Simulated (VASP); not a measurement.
Runs of VASP 6.6.1 on Y3Ge. The structure is tetragonal, space group I4/mmm (No. 139). The conventional cell has a = 4.531 Å, b = 4.531 Å, c = 10.394 Å, α = 90.00°, β = 90.00°, γ = 90.00°. Y (site symmetry 4/mmm) has 4 Ge at 3.20 Å and 8 Y at 3.45 Å within 4.2 Å. Y (site symmetry -4m2) has 8 Y at 3.20 to 3.45 Å and 4 Ge at 3.45 Å within 4.2 Å. Ge (site symmetry 4/mmm) has 12 Y at 3.20 to 3.45 Å within 4.2 Å. 

```csv
level,potentials or basis,gap on the mesh (eV),pressure (GPa)
r2SCAN,"VASP PAW PBE potentials, release 64 (Y_sv, Ge_d)",none,(b)
PBEsol,"VASP PAW PBE potentials, release 64 (Y_sv, Ge_d)",none,-2.8
BLYP,"VASP PAW PBE potentials, release 64 (Y_sv, Ge_d)",none,(a)
revPBE,"VASP PAW PBE potentials, release 64 (Y_sv, Ge_d)",none,1.1
LDA,"VASP PAW LDA potentials, release 64 (Y_sv, Ge_d)",none,-4.8
```

Alike in all rows: task single point; no spin polarisation; cell as given; k mesh 5 × 5 × 5; cutoff (eV) 520; smearing fermi-dirac 0.05 eV.

Task: Fill in the values left out.

Result: (a) 2.0; (b) -0.4.

Caveats: the PAW data sets were made with another functional, which shifts forces and pressure a little (at least some runs); the cell stands under tension (at least some runs).

A k mesh can miss the band edges, and the runs leave out spin-orbit coupling on Ge, Y.

A gap of «none» marks levels without a gap at the run's occupations.

Wall times with 4 atoms in the input: LDA single point, 2.1 min; PBEsol single point, 2.5 min; revPBE single point, 8.2 min; r2SCAN single point, 9.6 min; BLYP single point, 19 min. They ran on one MPI rank of Intel Xeon 8481C or virtual AMD Turin. Launch command: `mpirun -np 1 vasp_std > vasp.out`. Each time covers all that its run computed. The hosts were shared with other jobs.
